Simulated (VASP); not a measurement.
Input of a VASP 6.6.1 run:

INCAR

```
ALGO = Normal
EDIFF = 1E-6
ENCUT = 520
GGA = PS
GGA_COMPAT = F
ISIF = 2
ISMEAR = -1
LASPH = T
LCHARG = F
LREAL = Auto
LWAVE = F
NBANDS = 84
NELM = 120
NELMDL = -8
PREC = Accurate
SIGMA = 0.05
```

KPOINTS

```
k-points
0
Gamma
  2 2 1
```

POSCAR

```
SiH10C20F4
1.0
    5.0487420000      0.0000000000      0.0000000000
    0.0000000000      5.0487420000      0.0000000000
    0.0000000000      0.0000000000     16.8355610000
H C Si F
10 20 1 4
Direct
    0.4277867635      0.0000000000      0.0593980801
    0.0722132365      0.0000000000      0.0593980801
    0.9277869616      0.0000000000      0.0593980801
    0.5722132365      0.0000000000      0.0593980801
    0.4277867635      0.5000000000      0.0593980801
    0.0722132365      0.5000000000      0.0593980801
    0.9277869616      0.5000000000      0.0593980801
    0.5722132365      0.5000000000      0.0593980801
    0.2560356620      0.4737399931      0.3618187122
    0.7474980896      0.4947323511      0.3616206790
    0.2500000990      0.0000000000      0.0970980415
    0.7500000990      0.0000000000      0.0970980415
    0.2500000990      0.5000000000      0.0970980415
    0.7500000990      0.5000000000      0.0970980415
    0.2500000990      0.2500000990      0.1501108279
    0.7500000990      0.2500000990      0.1501108279
    0.2500000990      0.7500000990      0.1501108279
    0.7500000990      0.7500000990      0.1501108279
   -0.0004714046      0.2486169822      0.2007350988
    0.5006253043      0.2541738120      0.1984851589
   -0.0006546185      0.7485157689      0.2072685906
    0.4995929679      0.7521412265      0.2061077739
   -0.0007518705      0.0074468056      0.2593396799
    0.5019497926      0.0165173820      0.2538476146
   -0.0006744254      0.4862328081      0.2574957853
    0.4972050463      0.4922723324      0.2575610044
    0.2569447993      0.0859620080      0.3018829013
    0.7450384670      0.1005597038      0.3008644618
    0.2498085662      0.4012857064      0.2989233326
    0.7476900186      0.4129803028      0.3007221440
    0.3047040233      0.1397560026      0.4176785080
    0.3539657998     -0.2403915668      0.3557301120
    0.0052252621      0.0919228988      0.4459130290
    0.4900028562     -0.0337143391      0.4748488631
    0.3233498563      0.3407226988      0.4974591580
```

Potentials or basis: VASP PAW PBE potentials, release 64 (H, C, Si, F).

Command:

```sh
$ cat potpaw_PBE.64/H/POTCAR potpaw_PBE.64/C/POTCAR potpaw_PBE.64/Si/POTCAR potpaw_PBE.64/F/POTCAR > POTCAR
$ mpirun -np 1 vasp_std > vasp.out
```

Task: What does it give for the band gap on the k mesh?

Result: 0.09 eV (least direct gap 0.09 eV).

Task: What does it give for the largest force?

Result: 8.804 eV/Å.

Forces on the atoms (eV/Å):
```
H   -8.732 -0.054 -0.150
H    8.779 -0.036 -0.152
H   -8.774 -0.051 -0.160
H    8.740 -0.035 -0.139
H   -8.748  0.018 -0.098
H    8.788  0.058 -0.156
H   -8.802  0.063 -0.149
H    8.775  0.011 -0.097
H   -0.249  0.519  0.332
H    0.004  0.084  0.159
C   -0.120 -0.134  1.617
C    0.117 -0.161  1.618
C   -0.267  0.133  1.624
C    0.272  0.182  1.530
C   -0.025 -0.203 -2.748
C    0.123  0.030 -2.843
C   -0.018  0.127  0.048
C   -0.059 -0.070 -0.031
C   -0.235  0.315 -0.912
C    0.115  0.251 -0.849
C   -0.112 -0.006  0.432
C    0.074 -0.048  0.339
C    0.076  0.070  0.885
C    0.309  0.236  0.448
C    0.017 -0.550 -1.437
C    0.391 -1.389 -2.342
C   -0.335  1.989 -0.651
C    0.410 -0.258 -2.053
C   -0.196 -0.262  0.900
C   -0.111  0.308  2.646
Si  -0.575 -2.060  4.504
F    0.173  0.812  2.244
F   -1.255 -0.728 -1.410
F    1.250 -1.626 -1.012
F    0.202  2.466 -1.938
```

Caveat: the k points lie up to 0.62 Å⁻¹ apart; there is no dipole correction, which matters where the two faces differ; the PAW data sets were made with another functional, which shifts forces and pressure a little.

The PBEsol single point behind this (35 atoms in its input) took 7.5 min of wall time on one MPI rank of AMD EPYC 7R43 (Zen 3). The host was shared, so the time is rough.
